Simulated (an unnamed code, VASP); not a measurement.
# In in VASP and in the unnamed code

The input INCAR:

```
ALGO = Normal
EDIFF = 1E-6
ENCUT = 520
ISIF = 2
ISMEAR = -1
ISPIN = 2
ISYM = 0
LASPH = True
LCHARG = False
LORBIT = 11
LREAL = False
LWAVE = False
MAGMOM = 1
NBANDS = 16
NELM = 150
PREC = Accurate
SIGMA = 0.01
```

The input KPOINTS:

```
k-points
0
Gamma
  1 1 1
```

Contents of POSCAR:

```
In
1.0
   14.0000000000      0.0000000000      0.0000000000
    0.0000000000     14.4000000000      0.0000000000
    0.0000000000      0.0000000000     14.8000000000
In
1
Direct
    0.5000000000      0.5000000000      0.5000000000
```

Input for the unnamed code:

```yaml
crystal:
  lattice:
    - [14.0, 0.0, 0.0]
    - [0.0, 14.4, 0.0]
    - [0.0, 0.0, 14.8]
  atoms:
    - { symbol: In, position: [0.5, 0.5, 0.5], spin: 1.0 }
  symmetry: { detect: false, time_reversal: true }
hamiltonian:
  xc: lda
  pseudopotentials:
    kind: paw
    paw:
      In: "pseudopotentials/In.paw"
basis:
  ecutwfc: 420
  fft_grid_basis: typed
kpoints:
  mp_grid: { grid: [1, 1, 1], shift: [0, 0, 0] }
magnetization:
  spin_polarized: true
scf:
  occupations: { method: fermi_dirac, width: 0.01 }
```

Alike in both runs: task single point; functional LDA; k mesh 1 × 1 × 1; occupations fermi-dirac, width 0.01 eV; collinear spin.

```csv
,VASP,unnamed code
version,VASP 6.6.1,unnamed code
potentials or method,"VASP PAW LDA potentials, release 64 (In_d), cutoff 520 eV","plane waves (420 eV) with PAW, scalar-relativistic"
valence electrons in the cell,13,13
```

|  | VASP | unnamed code | unnamed code less VASP |
| --- | --- | --- | --- |
| net moment per atom (μB) | 1.00 | 1.00 | 0.000 |
| size of the moment on the site where the two differ most (μB) | 0.26 | 1.00 | +0.738 |

LDA's correlation is that of Perdew and Zunger in VASP and of Perdew and Wang (1992) in the unnamed code. Site moments also hang on the region over which each program counts them. The unnamed code's warnings: open shared shell at semilocal close.

How long it took:

- unnamed code: 17 s of wall time on 4 threads of an Arm Neoverse V1, started by `dft run input.yaml --threads 4 --pin off --max-ram 8192MiB --backend cpu --events-out ev --progress --plain --runs-dir out`.

Each time is that of a single run on a host shared with other jobs, which can slow it. A run may also have computed things that aren't shown. The unnamed code was a development build.
